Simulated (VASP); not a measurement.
LaCdSn: single point with r2SCAN

LaCdSn:

```xyz
6
Lattice="0.0007 4.2594 0.0012 4.2377 0.0007 -0.0358 2.1799 2.1287 -7.9233" Properties=species:S:1:pos:R:3 pbc="T T T"
La    4.2553    4.2393   -0.2314
La    2.0555    4.2379   -4.0395
Sn    2.0973    2.1083   -1.4084
Sn    3.9201    2.1091   -5.4611
Cd    4.6375    4.2389   -6.7414
Cd    4.2116    2.1077   -2.8813
```

```
Program             : VASP 6.6.1
Task                : single point
Functional          : r2SCAN
Potentials or basis : VASP PAW PBE potentials, release 64 (La, Sn_d, Cd)
Cutoff              : 520 eV
k mesh              : 4 × 4 × 3, shifted
Occupations         : fermi-dirac, width 0.1 eV
Spin                : no spin polarisation
```

```yaml
Pressure: 20.3 GPa
Largest_force: 0.024 eV/Å
Band_gap_on_the_k_mesh: zero (band 37 reaches 8.80 eV, above the bottom of band 38 at 7.98 eV)
```

Forces in eV/Å, atoms in the order of the input:
```
La   0.004  0.004  0.000
La   0.000 -0.003 -0.002
Sn  -0.001  0.000  0.014
Sn  -0.024  0.001  0.001
Cd   0.020 -0.001 -0.004
Cd   0.001 -0.001 -0.008
```

Stress tensor (GPa, compression positive):
```
20.24  0.00  0.00
 0.00 20.18  0.00
 0.00  0.00 20.34
```

Levels at points of the mesh, in eV from the Fermi level:
```
           k point  band 34  band 35  band 36  band 37  band 38  band 39  band 40  band 41
(0.12, 0.12, 0.17)    -1.39    -1.03    -0.70     0.51     0.76     1.19     1.50     1.81
```

Run time: 11 min on 1 thread of Intel(R) Xeon(R) Platinum 8375C CPU @ 2.90GHz (Ice Lake), with other jobs on the host, peak memory 0.37 GiB.

Caveat: the k points lie up to 0.39 Å⁻¹ apart; the PAW data sets were made with another functional, which shifts forces and pressure a little; spin-orbit coupling is left out, which moves the levels of the heavy elements.
